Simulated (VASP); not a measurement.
**Cr: single point with PBE**

Crystal: Cr.

```
CELL_PARAMETERS angstrom
-1.48259 1.48259 1.36398
1.48259 -1.48259 1.36398
1.48259 1.48259 -1.36398
ATOMIC_POSITIONS crystal
Cr 0.00000 0.00000 0.00000
```

This cell differs from its parent crystal: ratio of the length along z to the lengths across it x 0.92, volume and fractional coordinates fixed.

```yaml
Program: VASP 6.6.1
Task: single point
Functional: PBE
Potentials_or_basis: VASP PAW PBE potentials, release 64 (Cr_pv)
Cutoff: 520 eV
k_mesh: 26 × 26 × 26
Occupations: gaussian, width 0.15 eV
Spin: no spin polarisation
Dipole_correction: no
Further_INCAR_settings: ALGO = Fast; EDIFF = 1e-06; NBANDS = 12
```

```json
{"Pressure": "-8.2 GPa", "Band gap on the k mesh": "zero (band 6 reaches 12.73 eV, above the bottom of band 7 at 9.65 eV)"}
```

Stress tensor (GPa, compression positive):
```
-16.94   0.00   0.00
  0.00 -16.94   0.00
  0.00   0.00   9.34
```

Levels at points of the mesh, in eV from the Fermi level:
| k point | band 2 | band 3 | band 4 | band 5 | band 6 | band 7 | band 8 | band 9 | band 10 | band 11 |
| --- | --- | --- | --- | --- | --- | --- | --- | --- | --- | --- |
| (0.00, 0.00, 0.00) | -42.78 | -42.73 | -7.72 | -1.29 | -0.58 | -0.58 | 0.68 | 1.40 | 7.10 | 21.39 |
| (0.50, 0.00, 0.00) | -43.05 | -42.79 | -4.26 | -2.56 | 1.06 | 1.31 | 1.79 | 2.68 | 7.09 | 9.79 |
| (0.50, 0.50, 0.00) | -42.95 | -42.76 | -4.20 | -1.76 | 0.55 | 0.59 | 1.19 | 2.63 | 7.09 | 8.96 |
| (0.50, 0.50, 0.50) | -43.38 | -43.20 | -4.20 | -3.96 | 2.29 | 2.29 | 2.42 | 7.10 | 9.29 | 9.29 |

Run time: 2.8 min on 1 thread of AMD EPYC 7R43 64-Core Processor (Zen 3), on a shared host, peak memory 0.25 GiB.

Caveat: the run has no spin polarisation. Spin polarisation is off, so any magnetic state and its effect on volume and gap are missing.
